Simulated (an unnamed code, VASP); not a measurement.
**SiO2 in VASP and in the unnamed code**

```
CELL_PARAMETERS angstrom
-4.35987 4.35987 4.35987
4.35987 -4.35987 4.35987
4.35987 4.35987 -4.35987
ATOMIC_POSITIONS crystal
Si 0.50000 0.00000 0.78924
Si 0.28924 0.28924 0.28924
Si 0.50000 0.00000 0.21076
Si 0.71076 0.71076 0.71076
Si 0.78924 0.50000 0.00000
Si 0.00000 0.21076 0.50000
Si 0.21076 0.50000 0.00000
Si 0.00000 0.78924 0.50000
O 0.66189 0.91189 0.75000
O 0.75000 0.66189 0.91189
O 0.83811 0.58811 0.25000
O 0.75000 0.16189 0.41189
O 0.08811 0.25000 0.33811
O 0.50000 0.00000 0.00000
O 0.25000 0.83811 0.58811
O 0.41189 0.75000 0.16189
O 0.33811 0.08811 0.25000
O 0.16189 0.41189 0.75000
O 0.91189 0.75000 0.66189
O 0.50000 0.50000 0.50000
O 0.25000 0.33811 0.08811
O 0.00000 0.50000 0.00000
O 0.00000 0.00000 0.50000
O 0.58811 0.25000 0.83811
```

Alike in both runs: functional r2SCAN; k mesh 4 × 4 × 4; occupations gaussian, width 0.02 eV; no spin polarisation.

The unnamed code relaxed the structure, and its values are those at the end. VASP's run is a single point on that final structure, the one shown.

```csv
,VASP,unnamed code
version,VASP 6.6.1,unnamed code
potentials or method,"VASP PAW PBE potentials, release 64 (Si, O)","scalar-relativistic, plane waves, PAW"
plane-wave cutoff (eV),520,500
valence electrons in the cell,128,128
```

The unnamed code gave:

```
gap on the k mesh at the Fermi level (eV) : 6.06
least direct gap on the mesh (eV)         : 6.14
pressure (GPa)                            : -4.9
rms of the force components (eV/Å)        : 0.003
```

Problem. What did VASP give for the same quantities?

Solution. gap on the k mesh at the Fermi level (eV): 6.06; least direct gap on the mesh (eV): 6.14; pressure (GPa): -4.7; rms of the force components (eV/Å): 0.006.

VASP's potentials were made for PBE, not for r2SCAN. The unnamed code's warnings: stress scf threshold loose.

Cost of the runs:

- unnamed code: 48 s of wall time on 4 threads of an Intel Xeon Platinum 8488C (Sapphire Rapids), started by `dft run input.yaml --threads 4 --pin off --max-ram 10240MiB --backend cpu --events-out ev --progress --plain --runs-dir out`.

Each time is that of a single run on a shared host, so it is rough. The unnamed code's time covers its whole relaxation, of 4 steps. The unnamed code was a development build.
